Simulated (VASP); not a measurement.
Wanted: the native input for a VASP 6.6.1 run.

- Task: single point
- Functional: PBE
- Potentials or basis: VASP PAW PBE potentials, release 64 (Sm_3, Nb_sv, S), 4f in core
- Cutoff: 500 eV
- k mesh: 4 × 4 × 4
- Occupations: gaussian, width 0.1 eV
- Spin: no spin polarisation
- Dipole correction: no
- Further INCAR settings: ALGO = Normal; EDIFF = 1e-06; NBANDS = 29

The structure of SmNbS3 lies in POSCAR:

```
SmNbS3
1.0
    4.8900515800      0.0000000000      0.0000000000
    0.0000000000      4.8900515800      0.0000000000
    0.0000000000      0.0000000000      4.8884751600
Sm Nb S
1 1 3
Direct
    0.5000000000      0.5000000000      0.0063817900
    0.0000000000      0.0000000000      0.5142551100
    0.0000000000      0.5000000000      0.5135070100
    0.0000000000      0.0000000000      0.0140400500
    0.5000000000      0.0000000000      0.5135070100
```

The cell was generated, and may not be a known phase.

One way to write it, as run:

INCAR

```
PREC = Accurate ; ENCUT = 500
EDIFF = 1E-6 ; ISMEAR = 0
SIGMA = 0.1 ; LREAL = False
LASPH = True ; NELM = 200
ALGO = Normal ; ISIF = 2
LWAVE = False ; LCHARG = True
GGA = PE ; LELF = True
LVHAR = True ; NBANDS = 29
GGA_COMPAT = False ; LMAXMIX = 6
```

KPOINTS

```
regular mesh
0
Gamma
  4 4 4
```

Potentials or basis: VASP PAW PBE potentials, release 64 (Sm_3, Nb_sv, S), 4f in core.

Launch:

```console
$ cat potpaw_PBE.64/Sm_3/POTCAR potpaw_PBE.64/Nb_sv/POTCAR potpaw_PBE.64/S/POTCAR > POTCAR
$ mpirun -np 1 vasp_std > vasp.out
```

Results of the run:

```
Pressure               : -6.0 GPa
Largest force          : 0.120 eV/Å
Band gap on the k mesh : zero (bands 21 and 22 overlap by 2.30 eV)
```

Caveat: the cell stands under tension; spin-orbit coupling is left out, which moves the levels of the heavy elements; the 4f electrons are frozen in the core, so they carry no moment and show no levels; the run has no spin polarisation.

It took 49 s on 1 thread of Intel(R) Xeon(R) Platinum 8375C CPU @ 2.90GHz (Ice Lake), with other jobs on the host, peak memory 0.23 GiB.
